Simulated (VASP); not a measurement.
Set up this calculation in VASP 6.6.1, as the native input.

- Task: single point
- Functional: PBEsol
- Potentials or basis: VASP PAW PBE potentials, release 64 (Li_sv, Mn_pv, Co, P, O)
- Cutoff: 650 eV
- k mesh: 2 × 2 × 1
- Occupations: fermi-dirac, width 0.05 eV
- Spin: collinear spin, ferromagnetic start
- Starting moments: [0.0, 0.0, 0.0, 3.5, 3.5, 1.8, 1.8, 0.0, 0.0, 0.0, 0.0, 0.0, 0.0, 0.0, 0.0, 0.0, 0.0, 0.0, 0.0, 0.0, 0.0, 0.0, 0.0, 0.0, 0.0, 0.0, 0.0] μB
- Dipole correction: no
- Further INCAR settings: ALGO = Normal; EDIFF = 1e-06; NBANDS = 108

The structure of Li3Mn2Co2P4O16 (a cell with a defect) lies in POSCAR:

```
Li3Mn2Co2P4O16
1.0
    4.7766070000      0.0000000000      0.0000000000
   -0.0063170000      6.0852070000      0.0000000000
   -0.0001470000     -0.0230160000     10.4417220000
Li Mn Co P O
3 2 2 4 16
Direct
   -0.0492959304      0.4955556004      0.0155721441
    0.4804993831      1.0109083613      0.4816925791
    0.4553105807      0.5012879359      0.4970827609
    0.5010188289      0.2298646384      0.8026549644
    0.5213957252      0.7392668814      0.2212374549
    0.9881836575      0.7532250155      0.7268915989
    0.0104742675      0.2519044766      0.2733265643
    0.5801905285      0.2578092903      0.0922357443
    0.4307538136      0.7612272489      0.9048220207
    0.0809302325      0.7619307288      0.3999914957
    0.9135846918      0.2452832449      0.5821740897
    0.2690222258      0.7136535295      0.0360381171
    0.7322576371      0.2795306117      0.9602726447
    0.2564893037      0.2110964119      0.1027704051
    0.7544582681      0.7628674757      0.8953120951
    0.7497035454      0.7094739621      0.3908550716
    0.2399507196      0.2477553269      0.5797032329
    0.8072313271      0.2314662557      0.4396975901
    0.1639889065      0.7329717188      0.5467776292
    0.7238225239      0.0614610688      0.1869710762
    0.7536078918      0.4690166671      0.1765513389
    0.2495137035      0.5870001462      0.8219238168
    0.3021812405      0.9778340867      0.8438837962
    0.2120629736      0.5529045360      0.3318801248
    0.2124713762      0.9722180046      0.3453166058
    0.7639872115      0.0584464605      0.6629653615
    0.7677017415      0.4614757793      0.6419726555
```

The input as run:

INCAR

```
SYSTEM = Li3Mn2Co2P4O16
ALGO = Normal
EDIFF = 1E-6
ENCUT = 650
GGA = PS
GGA_COMPAT = .FALSE.
ISIF = 2
ISMEAR = -1
ISPIN = 2
LASPH = .TRUE.
LCHARG = .FALSE.
LMAXMIX = 4
LORBIT = 11
LREAL = .FALSE.
LWAVE = .FALSE.
MAGMOM = 0 0 0 3.5 3.5 1.8 1.8 0 0 0 0 0 0 0 0 0 0 0 0 0 0 0 0 0 0 0 0
NBANDS = 108
NELM = 200
PREC = Accurate
SIGMA = 0.05
```

KPOINTS

```
k-points
0
G
  2 2 1
  0 0 0
```

Potentials or basis: VASP PAW PBE potentials, release 64 (Li_sv, Mn_pv, Co, P, O).

Launch:

```console
$ cat potpaw_PBE.64/Li_sv/POTCAR potpaw_PBE.64/Mn_pv/POTCAR potpaw_PBE.64/Co/POTCAR potpaw_PBE.64/P/POTCAR potpaw_PBE.64/O/POTCAR > POTCAR
$ mpirun -np 1 vasp_std > vasp.out
```

It gave:

* Pressure: -9.9 GPa
* Largest force: 5.170 eV/Å
* Band gap on the k mesh: 0.04 eV
* Net moment: 13.34 μB per cell
* Site moments: Li +0.00; Mn +4.29, +4.24; Co +2.65, +0.79; P +0.02, +0.01 (each value once); O +0.03, +0.04, +0.00, +0.05, +0.01, +0.12, +0.07, +0.06 (each value once) μB
* Valence electrons inside the program's atomic spheres: Li 2.10, 2.06 (each value once); Mn 11.34, 11.26; Co 7.68, 7.84; P 2.28, 2.35, 2.36 (each value once); O 5.04, 5.12, 5.02, 5.08, 5.06, 5.09, 5.10, 4.99, 5.00, 5.07 (each value once)

Caveat: the k points lie up to 0.66 Å⁻¹ apart; the PAW data sets were made with another functional, which shifts forces and pressure a little; only a ferromagnetic start was run, and an antiferromagnetic order may lie lower in energy.

It took 25 min on 1 thread of Intel(R) Xeon(R) Platinum 8488C (Sapphire Rapids), on a shared host, peak memory 0.8 GiB.
